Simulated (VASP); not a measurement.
# Sb (P6_3/mmc) in VASP: notebook

Sb is run at these levels: LDA; tasks: relaxation of shape and atoms at fixed volume, single point.

All numbers are computed with VASP 6.6.1; they aren't measurements. Logs are shortened: lines on timing, memory, paths and dates and some standing lists are left out, and cuts for length are marked.

## (1) The cell of the first run

The structure is hexagonal, space group P6_3/mmc (No. 194). The conventional cell has a = 3.167 Å, b = 3.167 Å, c = 5.203 Å, α = 90.00°, β = 90.00°, γ = 120.00°. Sb (site symmetry -6m2) has 12 Sb at 3.17 to 3.18 Å within 4.2 Å.

This isn't the form of Sb at room conditions, which is rhombohedral.

## (2) Relaxation of shape and atoms at fixed volume, LDA

INCAR reads:

```
SYSTEM = Sb
PREC = Accurate
ENCUT = 500
EDIFF = 1E-7
ISMEAR = -1
SIGMA = 0.05
LREAL = .FALSE.
LASPH = .TRUE.
NELM = 120
ALGO = Normal
ISIF = 4
LWAVE = .FALSE.
LCHARG = .FALSE.
IBRION = 2
NSW = 50
EDIFFG = -0.005
GGA_COMPAT = .FALSE.
NELMIN = 4
```

KPOINTS reads:

```
Automatic mesh
0
G
  14 14 8
  0 0 0
```

POSCAR reads:

```
Sb
1.0
    3.1667352424      0.0000000000      0.0000000000
   -1.5833676212      2.7424731669      0.0000000000
    0.0000000000      0.0000000000      5.2033119504
Sb
2
Direct
    0.3333333333      0.6666666667      0.2500000000
    0.6666666667      0.3333333333      0.7500000000
```

Potentials or basis: VASP PAW LDA potentials, release 64 (Sb).

The run is started by

```bash
$ cat potpaw_LDA.64/Sb/POTCAR > POTCAR
$ mpirun -np 1 vasp_std > vasp.out
```

OUTCAR:

```text
SYSTEM = Sb
   PREC = Accurate
   ENCUT = 500
   EDIFF = 1E-7
   ISMEAR = -1
   LREAL = .FALSE.
   LASPH = .TRUE.
   NELM = 120
   ISIF = 4
   IBRION = 2
   NSW = 50
   EDIFFG = -0.005
   NELMIN = 4

 ion  position               nearest neighbor table
   1  0.333  0.667  0.250-   2 3.18   2 3.18   2 3.18   2 3.18   2 3.18   2 3.18
   2  0.667  0.333  0.750-   1 3.18   1 3.18   1 3.18   1 3.18   1 3.18   1 3.18

  LATTYP: Found a hexagonal cell.
 ALAT       =     3.1667352424
 C/A-ratio  =     1.6431155598

  Lattice vectors:

 A1 = (   3.1667352424,   0.0000000000,   0.0000000000)
 A2 = (  -1.5833676212,   2.7424731669,   0.0000000000)
 A3 = (   0.0000000000,   0.0000000000,   5.2033119504)

Analysis of symmetry for initial positions (statically):
=====================================================================
 Subroutine PRICEL returns:
 Original cell was already a primitive cell.

 Routine SETGRP: Setting up the symmetry group for a
 hexagonal supercell.

 Subroutine GETGRP returns: Found 24 space group operations
 (whereof 12 operations were pure point group operations)
 out of a pool of 24 trial point group operations.

The static configuration has the point symmetry D_3d.
 The point group associated with its full space group is D_6h.

Analysis of symmetry for dynamics (positions and initial velocities):
=====================================================================
 Subroutine PRICEL returns:
 Original cell was already a primitive cell.

 Routine SETGRP: Setting up the symmetry group for a
 hexagonal supercell.

 Subroutine GETGRP returns: Found 24 space group operations
 (whereof 12 operations were pure point group operations)
 out of a pool of 24 trial point group operations.

The dynamic configuration has the point symmetry D_3d.
 The point group associated with its full space group is D_6h.

 Subroutine INISYM returns: Found 24 space group operations
 (whereof 12 operations are pure point group operations),
 and found     1 'primitive' translations

----------------------------------------------------------------------------------------

                                     Primitive cell

  volume of cell :      45.1891

  direct lattice vectors                    reciprocal lattice vectors
     3.166735242  0.000000000  0.000000000     0.315782635  0.182317189  0.000000000
    -1.583367621  2.742473167  0.000000000     0.000000000  0.364634379  0.000000000
     0.000000000  0.000000000  5.203311950     0.000000000  0.000000000  0.192185287

  length of vectors
     3.166735242  3.166735242  5.203311950     0.364634379  0.364634379  0.192185287

  position of ions in fractional coordinates (direct lattice)
     0.333333333  0.666666667  0.250000000
     0.666666667  0.333333333  0.750000000

  ion indices of the primitive-cell ions
   primitive index   ion index
                 1           1
                 2           2

----------------------------------------------------------------------------------------

 KPOINTS: Automatic mesh

Automatic generation of k-mesh.
 Grid dimensions read from file:
 generate k-points for:   14   14    8

 Generating k-lattice:

  Cartesian coordinates                     Fractional coordinates (reciprocal lattice)
     0.022555903  0.013022656  0.000000000     0.071428571  0.000000000  0.000000000
     0.000000000  0.026045313  0.000000000     0.000000000  0.071428571  0.000000000
     0.000000000  0.000000000  0.024023161     0.000000000  0.000000000  0.125000000

  Length of vectors
     0.026045313  0.026045313  0.024023161

  Shift w.r.t. Gamma in fractional coordinates (k-lattice)
     0.000000000  0.000000000  0.000000000

 Subroutine IBZKPT returns following result:
 ===========================================

 Found    120 irreducible k-points:

 Following reciprocal coordinates:
            Coordinates               Weight
  0.000000  0.000000  0.000000      1.000000
  0.071429 -0.000000  0.000000      6.000000
  0.142857 -0.000000  0.000000      6.000000
  0.214286 -0.000000  0.000000      6.000000
  0.285714 -0.000000  0.000000      6.000000
  0.357143 -0.000000  0.000000      6.000000
[... 16 lines left out ...]
  0.285714  0.285714  0.000000      6.000000
  0.357143  0.285714  0.000000      6.000000
 [... further k-points ...]
   k-points           NKPTS =    120   k-points in BZ     NKDIM =    120   number of bands    NBANDS=      9
   number of dos      NEDOS =    301   number of ions     NIONS =      2
   total plane-waves  NPLWV =  23040
   dimension x,y,z NGX =    24 NGY =   24 NGZ =   40
   dimension x,y,z NGXF=    48 NGYF=   48 NGZF=   80
   ions per type =               2
   NGX,Y,Z   is equivalent  to a cutoff of  12.60, 12.60, 12.78 a.u.
   NGXF,Y,Z  is equivalent  to a cutoff of  25.20, 25.20, 25.56 a.u.
 SYSTEM =  Sb
   PREC   = accura    normal or accurate (medium, high low for compatibility)
   ISTART =      0    job   : 0-new  1-cont  2-samecut
   ICHARG =      2    charge: 1-file 2-atom 10-const
   ISPIN  =      1    spin polarized calculation?
   LNONCOLLINEAR =      F non collinear calculations
   LSORBIT =      F    spin-orbit coupling
   LASPH  =      T    aspherical Exc in radial PAW
   ENCUT  =  500.0 eV  36.75 Ry    6.06 a.u.   5.77  5.77  9.49*2*pi/ulx,y,z
   NELM   =    120;   NELMIN=  4; NELMDL= -5     # of ELM steps
   EDIFF  = 0.1E-06   stopping-criterion for ELM
   LREAL  =      F    real-space projection
   EDIFFG = -.5E-02   stopping-criterion for IOM
   NSW    =     50    number of steps for IOM
   IBRION =      2    ionic relax: 0-MD 1-quasi-New 2-CG
   NFREE  =      1    steps in history (QN), initial steepest desc. (CG)
   ISIF   =      4    stress and relaxation
   ISYM   =      2    0-nonsym 1-usesym 2-fastsym
   POTIM  = 0.5000    time-step for ionic-motion
   TEBEG  =    0.0;   TEEND  =   0.0 temperature during run
   PSTRESS=    0.0 pullay stress
   NELECT =      10.0000    total number of electrons
   NUPDOWN=      -1.0000    fix difference up-down
   EMIN   =  10.00;   EMAX   =-10.00  energy-range for DOS
   EFERMI =   0.00;   METHOD = LEGACY
   ISMEAR =    -1;   SIGMA  =   0.05  broadening in eV -4-tet -1-fermi 0-gaus
   EFERMI_NEDOS =   21; number of points for ismear=-14 and -15
   IALGO  =     38    algorithm
   IMIX   =      4    mixing-type and parameters
     AMIX     =   0.40;   BMIX     =  1.00
     AMIX_MAG =   1.60;   BMIX_MAG =  1.00
  volume/ion in A,a.u.               =      22.59       152.48
  Fermi-wavevector in a.u.,A,eV,Ry     =   0.990217  1.871238 13.340903  0.980529
  Thomas-Fermi vector in A             =   2.121871
   LORBIT       =      0    0 simple, 1 ext, 2 COOP (PROOUT), +10 PAW based schemes
   GGA     = CA    functional components
   LHFCALC =     F    Hartree Fock is set to
   AEXX    =    0.0000 exact exchange contribution
   IVDW    =     0    specifies the selected vdW correction
   LEPSILON=     F    determine dielectric tensor
   LRPA    =     F    only Hartree local field effects (RPA)
 conjugate gradient relaxation of ions
 non-spin polarized calculation
  energy-cutoff  :      500.00
  volume of cell :       45.19
 maximum number of plane-waves:      1170
 NGX is ok and might be reduce to    24

 number of electron      10.0000000 magnetization

 number of electron       9.9999999 magnetization

 Free energy of the ion-electron system (eV)
  ---------------------------------------------------
  ext. energy  EPLUGINS =         0.00000000
  ---------------------------------------------------
  free energy    TOTEN  =        -8.93297474 eV

  energy without entropy =       -8.92083467  energy(sigma->0) =       -8.92690471

 E-fermi :  10.9552     XC(G=0): -11.1398

 val. band max:       10.9463271947   @ k =   0.1429   0.0714   0.0000
 cond. band min:      10.9737871667   @ k =   0.2143   0.2143   0.1250
 fundamental gap:      0.0274599720
 Fermi energy:        10.9552112584

 k-point     1 :       0.0000    0.0000    0.0000
  band No.  band energies     occupation
      1      -3.5340      2.00000
      2       1.1780      2.00000
      3       3.9052      2.00000
      4      15.3800      0.00000
      5      15.3800      0.00000
      6      17.3302      0.00000
      7      17.3302      0.00000
      8      17.5373      0.00000
      9      19.4852      0.00000

 k-point     2 :       0.0714   -0.0000    0.0000
  band No.  band energies     occupation
      1      -3.4282      2.00000
      2       1.2746      2.00000
      3       4.0162      2.00000
      4      14.2131      0.00000
      5      14.8971      0.00000
      6      16.7838      0.00000
      7      17.4487      0.00000
      8      17.5377      0.00000
      9      19.6145      0.00000

 k-point     3 :       0.1429   -0.0000    0.0000
  band No.  band energies     occupation
      1      -3.1110      2.00000
      2       1.5625      2.00000
      3       4.3472      2.00000
      4      12.0872      0.00000
      5      14.0046      0.00000
      6      15.4815      0.00000
      7      16.9874      0.00000
      8      17.4767      0.00000
      9      18.2624      0.00000

 k-point     4 :       0.2143   -0.0000    0.0000
  band No.  band energies     occupation
      1      -2.5836      2.00000
      2       2.0325      2.00000
      3       4.8913      2.00000
      4       9.8767      2.00000
      5      13.1228      0.00000
      6      13.7533      0.00000
      7      15.8526      0.00000
      8      16.9609      0.00000
      9      17.1211      0.00000
[... 205 lines left out ...]
 k-point    22 :       0.3571    0.2143    0.0000
  band No.  band energies     occupation
      1       1.3238      2.00000
      2       2.9694      2.00000
      3       6.2472      2.00000
      4       7.6902      2.00000
      5       8.6748      2.00000
      6       8.7555      2.00000
      7      10.8238      1.86520
      8      11.5376      0.00002
      9      15.1140      0.00000

 k-point    23 :       0.2857    0.2857    0.0000
  band No.  band energies     occupation
      1       1.2993      2.00000
      2       3.3148      2.00000
      3       6.0802      2.00000
      4       7.2952      2.00000
      5       8.7133      2.00000
      6       9.5646      2.00000
      7      10.4092      1.99996
      8      11.0378      0.32171
      9      14.6014      0.00000

 k-point    24 :       0.3571    0.2857    0.0000
  band No.  band energies     occupation
      1       2.0949      2.00000
      2       2.7564      2.00000
      3       5.6896      2.00000
      4       8.2357      2.00000
      5       8.5389      2.00000
      6       9.4556      2.00000
      7      10.0325      2.00000
      8      10.3298      1.99999
      9      14.3077      0.00000

 [... further k-points ...]

------------------------ aborting loop because EDIFF is reached ----------------------------------------

  FORCE on cell =-STRESS in cart. coord.  units (eV):
  Direction    XX          YY          ZZ          XY          YZ          ZX
  --------------------------------------------------------------------------------------
  -------------------------------------------------------------------------------------
  Total        3.5387328      3.5387328      3.5427935     -0.0000000      0.0000000      0.0000000
  in kB      125.4655071    125.4655071    125.6094808     -0.0000000      0.0000000      0.0000000
  external PRESSURE =     125.5134983 kB  Pullay stress =       0.0000000 kB

 VOLUME and BASIS-vectors are now :
 -----------------------------------------------------------------------------
  energy-cutoff  :      500.00
  volume of cell :       45.19
      direct lattice vectors                 reciprocal lattice vectors
     3.166735242  0.000000000  0.000000000     0.315782635  0.182317189  0.000000000
    -1.583367621  2.742473167  0.000000000     0.000000000  0.364634379  0.000000000
     0.000000000  0.000000000  5.203311950     0.000000000  0.000000000  0.192185287

 POSITION                                       TOTAL-FORCE (eV/Angst)
 -----------------------------------------------------------------------------------
     -0.00000      1.82832      1.30083         0.000000     -0.000000      0.000000
      1.58337      0.91416      3.90248        -0.000000      0.000000      0.000000
 -----------------------------------------------------------------------------------
    total drift:                               -0.000000      0.000000      0.000000

  FREE ENERGIE OF THE ION-ELECTRON SYSTEM (eV)
  ---------------------------------------------------
  free  energy   TOTEN  =        -8.9329747440 eV

  energy  without entropy=       -8.9208346705  energy(sigma->0) =       -8.92690471

 reached required accuracy - stopping structural energy minimisation
```

Run time: 28 s. Hardware: 1 thread of Intel Xeon 8481C, shared host; peak memory 0.17 GiB.

What came out:

| Item | Value |
| --- | --- |
| Free energy | -8.9330 eV |
| Pressure after relaxing | 12.6 GPa |
| Band gap on the k mesh | zero (bands 5 and 6 overlap by 9.11 eV) |

Final structure:
```
Sb
1.0
     3.16674    0.00000    0.00000
    -1.58337    2.74247    0.00000
     0.00000    0.00000    5.20331
Sb
2
Direct
  0.33333 0.66667 0.25000
  0.66667 0.33333 0.75000
```

Caveat: spin-orbit coupling is left out, which moves the levels of the heavy elements.

## (3) Single point, LDA

This run uses another cell than the first one, of 17.46 Å³/atom.

INCAR reads:

```
PREC = Accurate ; ENCUT = 500
EDIFF = 1E-6 ; ISMEAR = -1
SIGMA = 0.05 ; LREAL = F
LASPH = T ; NELM = 120
ALGO = Normal ; ISIF = 2
LWAVE = F ; LCHARG = F
GGA = CA ; NBANDS = 12
GGA_COMPAT = F
```

KPOINTS reads:

```
Automatic mesh
0
Gamma
  14 14 8
```

POSCAR reads:

```
Sb
1.0
    2.9108381259      0.0000000000      0.0000000000
   -1.4554190629      2.5208597633      0.0000000000
    0.0000000000      0.0000000000      4.7587567468
Sb
2
Direct
    0.3333333333      0.6666666667      0.2500000000
    0.6666666667      0.3333333333      0.7500000000
```

Potentials or basis: VASP PAW LDA potentials, release 64 (Sb).

The run is started by

```bash
$ cat potpaw_LDA.64/Sb/POTCAR > POTCAR
$ mpirun -np 1 vasp_std > vasp.out
```

Run time: 26 s. Hardware: 1 thread of Intel Xeon 8481C, shared host; peak memory 0.16 GiB.

It converged, with:

* Free energy: -6.7037 eV
* Pressure: 68.1 GPa
* Band gap on the k mesh: zero (bands 5 and 6 overlap by 12.09 eV)

Levels at points of the mesh, in eV from the Fermi level:
| k point | band 1 | band 2 | band 3 | band 4 | band 5 | band 6 | band 7 | band 8 | band 9 | band 10 |
| --- | --- | --- | --- | --- | --- | --- | --- | --- | --- | --- |
| (0.00, 0.00, 0.00) | -17.29 | -10.63 | -9.19 | 5.82 | 5.82 | 8.15 | 8.15 | 8.97 | 9.01 | 9.45 |
| (0.50, 0.00, 0.00) | -11.33 | -10.23 | -4.48 | -4.32 | -3.79 | -1.04 | 0.29 | 4.74 | 5.93 | 8.39 |
| (0.00, 0.00, 0.50) | -15.49 | -15.49 | -0.81 | -0.81 | 7.21 | 7.21 | 7.21 | 7.21 | 9.41 | 9.41 |
| (0.50, 0.00, 0.50) | -9.59 | -9.59 | -8.29 | -8.29 | 2.30 | 2.30 | 3.19 | 3.19 | 5.98 | 5.98 |

Caveat: the cell stands under pressure; spin-orbit coupling is left out, which moves the levels of the heavy elements.

The gap in the log of VASP goes by the Fermi energy; the results here count the filled bands.